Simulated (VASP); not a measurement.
# BaF2 (Fm-3m) in VASP: elastic constants with r2SCAN

Aim: the elastic constants of BaF2 with r2SCAN.

Program: VASP 6.6.1. These are calculated values, not measurements. Logs are shortened: lines on timing, memory, paths and dates and some standing lists are left out, and cuts for length are marked.

### 1 The cell of the first run

Symmetry: Fm-3m, No. 225, cubic system. The conventional cell has a = 6.193 Å, b = 6.193 Å, c = 6.193 Å, α = 90.00°, β = 90.00°, γ = 90.00°. Ba (site symmetry m-3m) has 8 F at 2.68 Å within 3.5 Å. Within 3.5 Å of F (site symmetry -43m) lie 4 Ba at 2.68 Å and 6 F at 3.10 Å.

### 2 Elastic constants, r2SCAN

File INCAR:

```
SYSTEM = BaF2
PREC = Accurate ; ENCUT = 660
EDIFF = 1E-8 ; ISMEAR = 0
SIGMA = 0.01 ; LREAL = .False.
LASPH = .True. ; NELM = 120
ALGO = Normal ; ISIF = 3
LWAVE = .False. ; LCHARG = .False.
METAGGA = R2SCAN ; LMIXTAU = .True.
NBANDS = 19 ; IBRION = 6
NFREE = 2 ; POTIM = 0.015
NSW = 1 ; GGA_COMPAT = .False.
KPAR = 4
```

File KPOINTS:

```
regular mesh
0
Gamma
  6 6 6
  0 0 0
```

File POSCAR:

```
BaF2
1.0
    0.0000000000      3.0963000000      3.0963000000
    3.0963000000      0.0000000000      3.0963000000
    3.0963000000      3.0963000000      0.0000000000
Ba F
1 2
Direct
    0.0000000000      0.0000000000      0.0000000000
    0.2500000000      0.2500000000      0.2500000000
    0.7500000000      0.7500000000      0.7500000000
```

Potentials or basis: VASP PAW PBE potentials, release 64 (Ba_sv, F).

Command:

```console
$ cat potpaw_PBE.64/Ba_sv/POTCAR potpaw_PBE.64/F/POTCAR > POTCAR
$ mpirun -np 4 vasp_std > vasp.out
```

OUTCAR:

```text
SYSTEM = BaF2
   PREC = Accurate
   ENCUT = 660
   EDIFF = 1E-8
   ISMEAR = 0
   LREAL = .False.
   LASPH = .True.
   NELM = 120
   ISIF = 3
   METAGGA = R2SCAN
   IBRION = 6
   NFREE = 2
   POTIM = 0.015
   NSW = 1

 ion  position               nearest neighbor table
   1  0.000  0.000  0.000-   2 2.68   3 2.68   3 2.68   3 2.68   3 2.68   2 2.68   2 2.68   2 2.68

   2  0.250  0.250  0.250-   1 2.68   1 2.68   1 2.68   1 2.68
   3  0.750  0.750  0.750-   1 2.68   1 2.68   1 2.68   1 2.68

  LATTYP: Found a face centered cubic cell.
 ALAT       =     6.1926000000

  Lattice vectors:

 A1 = (   0.0000000000,   3.0963000000,   3.0963000000)
 A2 = (   3.0963000000,   0.0000000000,   3.0963000000)
 A3 = (   3.0963000000,   3.0963000000,   0.0000000000)

Analysis of symmetry for initial positions (statically):
=====================================================================
 Subroutine PRICEL returns:
 Original cell was already a primitive cell.

 Routine SETGRP: Setting up the symmetry group for a
 face centered cubic supercell.

 Subroutine GETGRP returns: Found 48 space group operations
 (whereof 48 operations were pure point group operations)
 out of a pool of 48 trial point group operations.

The static configuration has the point symmetry O_h .

Analysis of symmetry for dynamics (positions and initial velocities):
=====================================================================
 Subroutine PRICEL returns:
 Original cell was already a primitive cell.

 Routine SETGRP: Setting up the symmetry group for a
 face centered cubic supercell.

 Subroutine GETGRP returns: Found 48 space group operations
 (whereof 48 operations were pure point group operations)
 out of a pool of 48 trial point group operations.

The dynamic configuration has the point symmetry O_h .

 Subroutine INISYM returns: Found 48 space group operations
 (whereof 48 operations are pure point group operations),
 and found     1 'primitive' translations

----------------------------------------------------------------------------------------

                                     Primitive cell

  volume of cell :      59.3689

  direct lattice vectors                    reciprocal lattice vectors
     0.000000000  3.096300000  3.096300000    -0.161483060  0.161483060  0.161483060
     3.096300000  0.000000000  3.096300000     0.161483060 -0.161483060  0.161483060
     3.096300000  3.096300000  0.000000000     0.161483060  0.161483060 -0.161483060

  length of vectors
     4.378829453  4.378829453  4.378829453     0.279696865  0.279696865  0.279696865

  position of ions in fractional coordinates (direct lattice)
     0.000000000  0.000000000  0.000000000
     0.250000000  0.250000000  0.250000000
     0.750000000  0.750000000  0.750000000

  ion indices of the primitive-cell ions
   primitive index   ion index
                 1           1
                 2           2
                 3           3

----------------------------------------------------------------------------------------

 KPOINTS: regular mesh

Automatic generation of k-mesh.
 Grid dimensions read from file:
[... 95 lines left out ...]

--------------------------------------- Ionic step        1  -------------------------------------------

 number of electron      24.0000002 magnetization

 Free energy of the ion-electron system (eV)
  ---------------------------------------------------
  ext. energy  EPLUGINS =         0.00000000
  ---------------------------------------------------
  free energy    TOTEN  =       -45.06696054 eV

  energy without entropy =      -45.06696054  energy(sigma->0) =      -45.06696054

------------------------ aborting loop because EDIFF is reached ----------------------------------------

  FORCE on cell =-STRESS in cart. coord.  units (eV):
  Direction    XX          YY          ZZ          XY          YZ          ZX
  --------------------------------------------------------------------------------------
  -------------------------------------------------------------------------------------
  Total        0.3579974      0.3579974      0.3579974      0.0000000     -0.0000000      0.0000000
  in kB        9.6612063      9.6612063      9.6612063      0.0000000     -0.0000000      0.0000000
  external PRESSURE =       9.6612063 kB  Pullay stress =       0.0000000 kB
[... 92 lines left out ...]
  FREE ENERGIE OF THE ION-ELECTRON SYSTEM (eV)
  ---------------------------------------------------
  free  energy   TOTEN  =       -45.0574662146 eV

  energy  without entropy=      -45.0574662146  energy(sigma->0) =      -45.05746621

[... ionic steps 4 to 14 ...]

--------------------------------------- Ionic step       15  -------------------------------------------

 number of electron      24.0000002 magnetization

------------------------ aborting loop because EDIFF is reached ----------------------------------------
[... 69 lines left out ...]
--------------------------------------- Ionic step       17  -------------------------------------------

 number of electron      24.0000001 magnetization

 Free energy of the ion-electron system (eV)
  ---------------------------------------------------
  ext. energy  EPLUGINS =         0.00000000
  ---------------------------------------------------
  free energy    TOTEN  =       -45.06658736 eV

  energy without entropy =      -45.06658736  energy(sigma->0) =      -45.06658736

 E-fermi :  -2.5450     XC(G=0):  -9.2600

 val. band max:       -2.5931710380   @ k =   0.0000  -0.1667   0.1667
 cond. band min:       4.7686336855   @ k =   0.0000   0.0000   0.0000
 fundamental gap:      7.3618047235
 Fermi energy:        -2.5450118448

 k-point     1 :       0.0000    0.0000    0.0000
  band No.  band energies     occupation
      1     -26.2116      2.00000
      2     -22.6721      2.00000
      3     -22.5312      2.00000
      4     -10.5525      2.00000
      5     -10.5510      2.00000
      6     -10.5498      2.00000
[... 505 lines left out ...]
      6     -10.6325      2.00000
[... 11 lines left out ...]
     18      10.1875      0.00000
     19      12.2918      0.00000

 [... further k-points ...]
[... 5 lines left out ...]
  --------------------------------------------------------------------------------------
  -------------------------------------------------------------------------------------
  Total        0.3605236      0.3607417      0.3607417      0.0000000      0.0527272      0.0000000
  in kB        9.7293806      9.7352668      9.7352668      0.0000000      1.4229383      0.0000000
  external PRESSURE =       9.7333048 kB  Pullay stress =       0.0000000 kB
[... 18 lines left out ...]
  FREE ENERGIE OF THE ION-ELECTRON SYSTEM (eV)
  ---------------------------------------------------
  free  energy   TOTEN  =       -45.0665873624 eV

  energy  without entropy=      -45.0665873624  energy(sigma->0) =      -45.06658736

 INTERNAL STRAIN TENSORS FROM STRAINED CELLS
 ============================================

 INTERNAL STRAIN TENSOR FOR ION    1 for displacements in x,y,z  (eV/Angst):
          X           Y           Z          XY          YZ          ZX
  --------------------------------------------------------------------------------
  x    -0.00000     0.00000    -0.00000     0.00000     0.00000     0.00000
  y     0.00000     0.00000    -0.00000     0.00000     0.00000    -0.00000
  z    -0.00000    -0.00000    -0.00000    -0.00000    -0.00000     0.00000

 INTERNAL STRAIN TENSORS FROM DISPLACED ATOMS
 ============================================

 INTERNAL STRAIN TENSOR FOR ION    1 for displacements in x,y,z  (eV/Angst):
          X           Y           Z          XY          YZ          ZX
  --------------------------------------------------------------------------------
  x     0.00000     0.00000     0.00000     0.00000     0.00000     0.00000
  y     0.00000     0.00000     0.00000     0.00000     0.00000     0.00000
  z     0.00000     0.00000     0.00000     0.00000     0.00000     0.00000

 INTERNAL STRAIN TENSOR FOR ION    3 for displacements in x,y,z  (eV/Angst):
          X           Y           Z          XY          YZ          ZX
  --------------------------------------------------------------------------------
  x     0.00000     0.00000     0.00000     0.00000     3.51456    -0.00000
  y     0.00000     0.00000     0.00000    -0.00000     0.00000     3.51456
  z     0.00000     0.00000     0.00000     3.51456     0.00000     0.00000

 Eigenvectors and eigenvalues of the dynamical matrix
 ----------------------------------------------------

   1 f  =    7.622684 THz    47.894734 2PiTHz  254.265357 cm-1    31.524872 meV
             X         Y         Z           dx          dy          dz
      0.000000  0.000000  0.000000    -0.000000   -0.000000   -0.000000
      1.548150  1.548150  1.548150    -0.000000   -0.000000    0.707107
      4.644450  4.644450  4.644450     0.000000    0.000000   -0.707107
[... 43 lines left out ...]
   9 f/i=    0.010164 THz     0.063859 2PiTHz    0.339018 cm-1     0.042033 meV
             X         Y         Z           dx          dy          dz
      0.000000  0.000000  0.000000     0.884227   -0.053161   -0.000000
      1.548150  1.548150  1.548150     0.327522   -0.019691   -0.000000
      4.644450  4.644450  4.644450     0.327522   -0.019691   -0.000000

--------------------------------------------------------------------------------------------------------

 ELASTIC MODULI CONTR FROM IONIC RELAXATION (kBar)
 Direction    XX          YY          ZZ          XY          YZ          ZX
 --------------------------------------------------------------------------------
 XX          -0.0000     -0.0000     -0.0000     -0.0000     -0.0000     -0.0000
 YY          -0.0000     -0.0000     -0.0000     -0.0000     -0.0000     -0.0000
 ZZ          -0.0000     -0.0000     -0.0000     -0.0000     -0.0000     -0.0000
 XY          -0.0000     -0.0000     -0.0000   -147.6050     -0.0000      0.0000
 YZ          -0.0000     -0.0000     -0.0000     -0.0000   -147.6050     -0.0000
 ZX          -0.0000     -0.0000     -0.0000      0.0000     -0.0000   -147.6050
 --------------------------------------------------------------------------------

 TOTAL ELASTIC MODULI (kBar)
 Direction    XX          YY          ZZ          XY          YZ          ZX
 --------------------------------------------------------------------------------
 XX         970.4034    495.6079    495.6079     -0.0000     -0.0000      0.0000
 YY         495.6079    970.4034    495.6079     -0.0000     -0.0000      0.0000
 ZZ         495.6079    495.6079    970.4034     -0.0000     -0.0000      0.0000
 XY          -0.0000     -0.0000     -0.0000    272.4870     -0.0000      0.0000
 YZ          -0.0000     -0.0000     -0.0000     -0.0000    272.4870     -0.0000
 ZX           0.0000      0.0000      0.0000      0.0000     -0.0000    272.4870
 --------------------------------------------------------------------------------
```

Run time: 23 min. Hardware: 4 MPI ranks of Intel Xeon Platinum 8259CL at 2.50GHz (Skylake/Cascade Lake), shared host; peak memory 0.41 GiB.

What came out:

```
Elastic constants C11, C12, C44                         : 98, 51, 27 GPa
Voigt bulk modulus                                      : 66 GPa
Highest phonon frequency at Γ, LO-TO splitting left out : 254 cm⁻¹
```

Phonon frequencies in cm⁻¹ (negative: imaginary):
```
              q point                    frequencies
(0.000, 0.000, 0.000)  0 0 0 199 199 199 254 254 254
```

Elastic tensor in Voigt notation (GPa, in the Cartesian axes of the cell as first typed):
```
98 51 51  0  0  0
51 98 51  0  0  0
51 51 98  0  0  0
 0  0  0 27  0  0
 0  0  0  0 27  0
 0  0  0  0  0 27
```

Clamped-ion elastic tensor (GPa):
```
98 51 51  0  0  0
51 98 51  0  0  0
51 51 98  0  0  0
 0  0  0 42  0  0
 0  0  0  0 42  0
 0  0  0  0  0 42
```

Pressure term: the cell is under a pressure of 0.97 GPa, the mean of the first three numbers on the first "in kB" line of OUTCAR. VASP's IBRION = 6 tables leave the pressure out of the nine constants of the upper-left block (C11, C12, …, C33). This is a convention, and it matters only for a stressed cell: the moduli and the test of stability need the slopes of stress against strain, which include it. So 0.97 GPa was added to those nine, and the others, such as C44, are unchanged. That makes C11 98 GPa in place of 97, and the Voigt bulk modulus 66 GPa in place of 65. The table in the OUTCAR excerpt is as VASP printed it.

Caveat: the PAW data sets were made with another functional, which shifts forces and pressure a little; spin-orbit coupling is left out, which moves the levels of the heavy elements.
